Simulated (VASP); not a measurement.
# RbTeAs (P1) in VASP: single point with PBE

Aim: the single point of RbTeAs with PBE.

Everything below comes from runs of VASP 6.6.1. Logs are shortened: lines on timing, memory, paths and dates and some standing lists are left out, and cuts for length are marked.

### Step 1. The cell of the first run

The typed cell holds 12 atoms: a = 8.268 Å, b = 4.399 Å, c = 10.874 Å, α = 89.78°, β = 90.02°, γ = 90.12°.

### Step 2. Single point, PBE

Input file POSCAR:

```
RbTeAs
1.0
    8.2680320000     -0.0087460000     -0.0011030000
   -0.0046570000      4.3990730000      0.0084130000
   -0.0014500000      0.0207660000     10.8736790000
Rb As Te
4 4 4
Direct
    0.2303290000      0.2458070000      0.3336660000
    0.2637140000      0.8032450000      0.8460560000
    0.7106000000      0.1804220000      0.1661610000
    0.7538860000      0.7812620000      0.6609970000
    0.1165650000      0.2160940000      0.0299280000
    0.4066130000      0.7685110000      0.5081440000
    0.5947180000      0.2327800000      0.4575870000
    0.9284890000      0.7366200000      0.9684400000
    0.0901670000      0.2869230000      0.6477780000
    0.3920600000      0.7347080000      0.1438150000
    0.5736880000      0.2138690000      0.8497960000
    0.9426970000      0.7291420000      0.3475620000
```

Input file INCAR.step1:

```
PREC = Accurate
ENCUT = 400
EDIFF = 1E-6
ISMEAR = -1
SIGMA = 0.1
LREAL = F
LASPH = T
NELM = 120
ALGO = Normal
ISIF = 2
LWAVE = F
LCHARG = T
GGA = PE
NBANDS = 52
GGA_COMPAT = F
NEDOS = 2001
LORBIT = 11
```

Input file KPOINTS.step1:

```
regular mesh
0
Gamma
  2 4 2
```

Input file INCAR.step2:

```
PREC = Accurate
ENCUT = 400
EDIFF = 1E-6
ISMEAR = 0
SIGMA = 0.1
LREAL = F
LASPH = T
NELM = 120
ALGO = Normal
ISIF = 2
LWAVE = F
LCHARG = F
GGA = PE
LORBIT = 11
NBANDS = 52
NEDOS = 1001
ICHARG = 11
GGA_COMPAT = F
```

Input file KPOINTS.step2:

```
regular mesh
0
Gamma
  3 6 3
```

Potentials or basis: VASP PAW PBE potentials, release 64 (Rb_sv, As, Te).

On the command line:

```
$ cat potpaw_PBE.64/Rb_sv/POTCAR potpaw_PBE.64/As/POTCAR potpaw_PBE.64/Te/POTCAR > POTCAR
$ cp INCAR.step1 INCAR
$ cp KPOINTS.step1 KPOINTS
$ mpirun -np 1 vasp_std > vasp.out
$ cp INCAR.step2 INCAR
$ cp KPOINTS.step2 KPOINTS
$ mpirun -np 1 vasp_std > vasp.out
```

OUTCAR:

```text
PREC = Accurate
   ENCUT = 400
   EDIFF = 1E-6
   ISMEAR = 0
   LREAL = F
   LASPH = T
   NELM = 120
   ISIF = 2
   GGA = PE
   LORBIT = 11
   ICHARG = 11

 ion  position               nearest neighbor table
   1  0.230  0.246  0.334-   6 3.18  12 3.20  10 3.26  12 3.29   7 3.30   6 3.32  10 3.34   5 3.44
                             9 3.61   3 4.38   3 4.68   2 5.66   4 5.68
   2  0.264  0.803  0.846-   5 2.97   8 3.09  11 3.13   9 3.35  10 3.42   9 3.45   5 3.48  11 3.65
                             6 3.86   4 4.53   4 4.67   3 5.34   1 5.66   3 5.77
   3  0.711  0.180  0.166-  10 3.29   7 3.32  12 3.39   8 3.42  10 3.60  11 3.62  12 3.66   5 3.67
                             8 3.71   1 4.38   1 4.68   2 5.34   4 5.67   2 5.77   4 5.78
   4  0.754  0.781  0.661-  11 3.18   7 3.25   6 3.32   7 3.53   9 3.54  11 3.55   9 3.56   8 3.65
                            12 3.76   2 4.53   2 4.67   3 5.67   1 5.68   3 5.78
   5  0.117  0.216  0.030-   8 2.70   8 2.85   2 2.97   1 3.44   2 3.48   3 3.67
   6  0.407  0.769  0.508-   7 2.62   7 2.88   1 3.18   4 3.32   1 3.32   2 3.86
   7  0.595  0.233  0.458-   6 2.62   6 2.88   4 3.25   1 3.30   3 3.32   4 3.53
   8  0.928  0.737  0.968-   5 2.70   5 2.85   2 3.09   3 3.42   4 3.65   3 3.71
   9  0.090  0.287  0.648-   2 3.35   2 3.45   4 3.54   4 3.56   1 3.61
  10  0.392  0.735  0.144-   1 3.26   3 3.29   1 3.34   2 3.42   3 3.60
  11  0.574  0.214  0.850-   2 3.13   4 3.18   4 3.55   3 3.62   2 3.65
  12  0.943  0.729  0.348-   1 3.20   1 3.29   3 3.39   3 3.66   4 3.76

  LATTYP: Found a triclinic cell.
 ALAT       =     4.3990835097
 B/A-ratio  =     2.4718100717
 C/A-ratio  =     1.8794907351
 COS(alpha) =     0.0002687744
 COS(beta)  =     0.0021166902
 COS(gamma) =     0.0038223226

  Lattice vectors:

 A1 = (   0.0046570000,  -4.3990730000,  -0.0084130000)
 A2 = (   0.0014500000,  -0.0207660000, -10.8736790000)
 A3 = (   8.2680320000,  -0.0087460000,  -0.0011030000)

Analysis of symmetry for initial positions (statically):
=====================================================================
 Subroutine PRICEL returns:
 Original cell was already a primitive cell.

 Routine SETGRP: Setting up the symmetry group for a
 triclinic supercell.

 Subroutine GETGRP returns: Found  1 space group operations
 (whereof  1 operations were pure point group operations)
 out of a pool of  2 trial point group operations.

The static configuration has the point symmetry C_1 .

Analysis of symmetry for dynamics (positions and initial velocities):
=====================================================================
 Subroutine PRICEL returns:
 Original cell was already a primitive cell.

 Routine SETGRP: Setting up the symmetry group for a
 triclinic supercell.

 Subroutine GETGRP returns: Found  1 space group operations
 (whereof  1 operations were pure point group operations)
 out of a pool of  2 trial point group operations.

The dynamic configuration has the point symmetry C_1 .

 Subroutine INISYM returns: Found  1 space group operations
 (whereof  1 operations are pure point group operations),
 and found     1 'primitive' translations

----------------------------------------------------------------------------------------

                                     Primitive cell

  volume of cell :     395.4920

  direct lattice vectors                    reciprocal lattice vectors
     8.268032000 -0.008746000 -0.001103000     0.120947904  0.000128009  0.000015884
    -0.004657000  4.399073000  0.008413000     0.000240405  0.227321704 -0.000434095
    -0.001450000  0.020766000 10.873679000     0.000012083 -0.000175867  0.091965532

  length of vectors
     8.268036699  4.399083510 10.873698926     0.120947972  0.227322246  0.091965701

  position of ions in fractional coordinates (direct lattice)
     0.230329000  0.245807000  0.333666000
     0.263714000  0.803245000  0.846056000
     0.710600000  0.180422000  0.166161000
     0.753886000  0.781262000  0.660997000
     0.116565000  0.216094000  0.029928000
     0.406613000  0.768511000  0.508144000
     0.594718000  0.232780000  0.457587000
     0.928489000  0.736620000  0.968440000
     0.090167000  0.286923000  0.647778000
     0.392060000  0.734708000  0.143815000
     0.573688000  0.213869000  0.849796000
     0.942697000  0.729142000  0.347562000

  ion indices of the primitive-cell ions
   primitive index   ion index
                 1           1
                 2           2
                 3           3
                 4           4
                 5           5
                 6           6
                 7           7
                 8           8
                 9           9
                10          10
                11          11
                12          12

----------------------------------------------------------------------------------------

 KPOINTS: regular mesh

Automatic generation of k-mesh.
 Grid dimensions read from file:
 generate k-points for:    3    6    3

 Generating k-lattice:

  Cartesian coordinates                     Fractional coordinates (reciprocal lattice)
     0.040315968  0.000042670  0.000005295     0.333333333  0.000000000  0.000000000
     0.000040068  0.037886951 -0.000072349     0.000000000  0.166666667 -0.000000000
     0.000004028 -0.000058622  0.030655177     0.000000000  0.000000000  0.333333333

  Length of vectors
     0.040315991  0.037887041  0.030655234

  Shift w.r.t. Gamma in fractional coordinates (k-lattice)
     0.000000000  0.000000000  0.000000000

 Subroutine IBZKPT returns following result:
 ===========================================

 Found     28 irreducible k-points:

 Following reciprocal coordinates:
            Coordinates               Weight
  0.000000  0.000000  0.000000      1.000000
  0.333333 -0.000000 -0.000000      2.000000
  0.000000  0.166667  0.000000      2.000000
  0.333333  0.166667  0.000000      2.000000
 -0.333333  0.166667  0.000000      2.000000
  0.000000  0.333333  0.000000      2.000000
[... 16 lines left out ...]
 -0.000000 -0.333333  0.333333      2.000000
  0.333333 -0.333333  0.333333      2.000000
 [... further k-points ...]
   k-points           NKPTS =     28   k-points in BZ     NKDIM =     28   number of bands    NBANDS=     52
   number of dos      NEDOS =   1001   number of ions     NIONS =     12
   total plane-waves  NPLWV = 116640
   dimension x,y,z NGX =    54 NGY =   30 NGZ =   72
   dimension x,y,z NGXF=   108 NGYF=   60 NGZF=  144
   ions per type =               4   4   4
   NGX,Y,Z   is equivalent  to a cutoff of  10.86, 11.34, 11.01 a.u.
   NGXF,Y,Z  is equivalent  to a cutoff of  21.72, 22.67, 22.02 a.u.
 SYSTEM =  unknown system
   PREC   = accura    normal or accurate (medium, high low for compatibility)
   ISTART =      0    job   : 0-new  1-cont  2-samecut
   ICHARG =     11    charge: 1-file 2-atom 10-const
   ISPIN  =      1    spin polarized calculation?
   LNONCOLLINEAR =      F non collinear calculations
   LSORBIT =      F    spin-orbit coupling
   LASPH  =      T    aspherical Exc in radial PAW
   ENCUT  =  400.0 eV  29.40 Ry    5.42 a.u.  13.48  7.17 17.73*2*pi/ulx,y,z
   NELM   =    120;   NELMIN=  2; NELMDL=  0     # of ELM steps
   EDIFF  = 0.1E-05   stopping-criterion for ELM
   LREAL  =      F    real-space projection
   EDIFFG = 0.1E-04   stopping-criterion for IOM
   NSW    =      0    number of steps for IOM
   IBRION =     -1    ionic relax: 0-MD 1-quasi-New 2-CG
   NFREE  =      0    steps in history (QN), initial steepest desc. (CG)
   ISIF   =      2    stress and relaxation
   ISYM   =      2    0-nonsym 1-usesym 2-fastsym
   POTIM  = 0.5000    time-step for ionic-motion
   TEBEG  =    0.0;   TEEND  =   0.0 temperature during run
   PSTRESS=    0.0 pullay stress
   NELECT =      80.0000    total number of electrons
   NUPDOWN=      -1.0000    fix difference up-down
   EMIN   =  10.00;   EMAX   =-10.00  energy-range for DOS
   EFERMI =   0.00;   METHOD = LEGACY
   ISMEAR =     0;   SIGMA  =   0.10  broadening in eV -4-tet -1-fermi 0-gaus
   EFERMI_NEDOS =   21; number of points for ismear=-14 and -15
   IALGO  =     38    algorithm
   IMIX   =      4    mixing-type and parameters
     AMIX     =   0.40;   BMIX     =  1.00
     AMIX_MAG =   1.60;   BMIX_MAG =  1.00
  volume/ion in A,a.u.               =      32.96       222.41
  Fermi-wavevector in a.u.,A,eV,Ry     =   0.961005  1.816036 12.565393  0.923530
  Thomas-Fermi vector in A             =   2.090339
   LORBIT       =     11    0 simple, 1 ext, 2 COOP (PROOUT), +10 PAW based schemes
   GGA     = PE    functional components
   LHFCALC =     F    Hartree Fock is set to
   AEXX    =    0.0000 exact exchange contribution
   IVDW    =     0    specifies the selected vdW correction
   LEPSILON=     F    determine dielectric tensor
   LRPA    =     F    only Hartree local field effects (RPA)
 non-spin polarized calculation
 Gauss-broadening in eV      SIGMA  =   0.10
  energy-cutoff  :      400.00
  volume of cell :      395.49
 maximum number of plane-waves:      7230
 NGX is ok and might be reduce to    54

 number of electron      79.9999998 magnetization

 Free energy of the ion-electron system (eV)
  ---------------------------------------------------
  ext. energy  EPLUGINS =         0.00000000
  ---------------------------------------------------
  free energy    TOTEN  =       -32.68301855 eV

  energy without entropy =      -32.59940178  energy(sigma->0) =      -32.64121016

 E-fermi :   2.3293     XC(G=0):  -8.6655

 val. band max:        2.3290532418   @ k =   0.0000   0.1667   0.0000
 cond. band min:       2.3342219612   @ k =  -0.3333   0.1667   0.3333
 fundamental gap:      0.0051687193
 Fermi energy:         2.3292954774

 k-point     1 :       0.0000    0.0000    0.0000
  band No.  band energies     occupation
      1     -23.6034      2.00000
      2     -23.4923      2.00000
      3     -23.4201      2.00000
      4     -23.3195      2.00000
      5      -9.4319      2.00000
      6      -9.2551      2.00000
[... 44 lines left out ...]
     51       7.4001      0.00000
     52       7.4342      0.00000

 k-point     2 :       0.3333   -0.0000   -0.0000
  band No.  band energies     occupation
      1     -23.6033      2.00000
      2     -23.4921      2.00000
      3     -23.4202      2.00000
      4     -23.3196      2.00000
      5      -9.4318      2.00000
      6      -9.3266      2.00000
[... 44 lines left out ...]
     51       7.2766      0.00000
     52       7.5011      0.00000
[... 1153 lines left out ...]
     51       7.9629      0.00000
     52       8.0928      0.00000

 k-point    24 :       0.3333   -0.3333    0.3333
  band No.  band energies     occupation
      1     -23.5955      2.00000
      2     -23.4838      2.00000
      3     -23.4109      2.00000
      4     -23.3092      2.00000
      5      -8.9408      2.00000
      6      -8.8743      2.00000
[... 44 lines left out ...]
     51       7.8664      0.00000
     52       7.9884      0.00000

 [... further k-points ...]

------------------------ aborting loop because EDIFF is reached ----------------------------------------

  FORCE on cell =-STRESS in cart. coord.  units (eV):
  Direction    XX          YY          ZZ          XY          YZ          ZX
  --------------------------------------------------------------------------------------
  -------------------------------------------------------------------------------------
  Total       10.2754821     -1.0703371      8.1656240     -0.1448929      1.3347642     -0.6283831
  in kB       41.6269934     -4.3360412     33.0797498     -0.5869754      5.4072615     -2.5456419
  external PRESSURE =      23.4569007 kB  Pullay stress =       0.0000000 kB

 VOLUME and BASIS-vectors are now :
 -----------------------------------------------------------------------------
  energy-cutoff  :      400.00
  volume of cell :      395.49
      direct lattice vectors                 reciprocal lattice vectors
     8.268032000 -0.008746000 -0.001103000     0.120947904  0.000128009  0.000015884
    -0.004657000  4.399073000  0.008413000     0.000240405  0.227321704 -0.000434095
    -0.001450000  0.020766000 10.873679000     0.000012083 -0.000175867  0.091965532

 POSITION                                       TOTAL-FORCE (eV/Angst)
 -----------------------------------------------------------------------------------
      1.90274      1.08624      3.62999        -0.257137     -0.071931      0.041758
      2.17543      3.54880      9.20621         0.777830     -1.061220     -1.087873
      5.87418      0.79093      1.80752         0.144781      0.487042     -0.232432
      6.22856      3.44396      7.19321         0.848875     -0.574536     -0.040493
      0.96271      0.95022      0.32712        -1.338640      0.321708      0.017876
      3.35757      3.38773      5.53141         0.959755      0.028235     -0.383325
      4.91540      1.02832      4.97696        -0.905214      0.062681      0.679655
      7.67194      3.25244     10.53568         0.347972     -0.039210      0.917962
      0.74323      1.27486      7.04604         0.030338      0.168831     -0.700954
      3.23793      3.23159      1.56955        -0.353439     -0.064508     -0.574436
      4.74104      0.95345      9.24158         0.485254      0.831070      0.843053
      7.79035      3.20652      3.78437        -0.740375     -0.088162      0.519208
 -----------------------------------------------------------------------------------
    total drift:                                0.007850      0.004216      0.000859

  FREE ENERGIE OF THE ION-ELECTRON SYSTEM (eV)
  ---------------------------------------------------
  free  energy   TOTEN  =       -32.6830185474 eV

  energy  without entropy=      -32.5994017766  energy(sigma->0) =      -32.64121016

 total charge

# of ion       s       p       d       tot
------------------------------------------
    1        1.959   5.345   0.075   7.379
    2        1.961   5.343   0.076   7.380
    3        1.952   5.346   0.049   7.346
    4        1.954   5.346   0.054   7.354
    5        1.320   1.250   0.022   2.592
    6        1.314   1.257   0.019   2.590
    7        1.307   1.280   0.018   2.604
    8        1.310   1.254   0.016   2.580
    9        1.393   1.909   0.006   3.307
   10        1.392   1.957   0.009   3.359
   11        1.392   1.972   0.006   3.370
   12        1.395   1.923   0.007   3.324
--------------------------------------------------
tot         18.648  34.182   0.357  53.187
```

It took 10 min on 1 thread of AMD EPYC 7R43 (Zen 3), shared host; peak memory 0.46 GiB.

Results:

| Property | Result |
| --- | --- |
| Valence electrons inside the program's atomic spheres | Rb 7.38, 7.35 (each value once); As 2.59, 2.60, 2.58 (each value once); Te 3.31, 3.36, 3.37, 3.32 |

Levels at points of the mesh, in eV from the Fermi level:
| k point | band 37 | band 38 | band 39 | band 40 | band 41 | band 42 | band 43 | band 44 |
| --- | --- | --- | --- | --- | --- | --- | --- | --- |
| (0.00, 0.00, 0.00) | -0.02 | 0.02 | 0.05 | 0.19 | 0.28 | 0.35 | 0.69 | 0.90 |
| (0.00, 0.50, 0.00) | -0.53 | -0.49 | -0.42 | -0.30 | -0.22 | -0.12 | 0.03 | 0.11 |

Caveat: the k points lie up to 0.38 Å⁻¹ apart; spin-orbit coupling is left out, which moves the levels of the heavy elements.
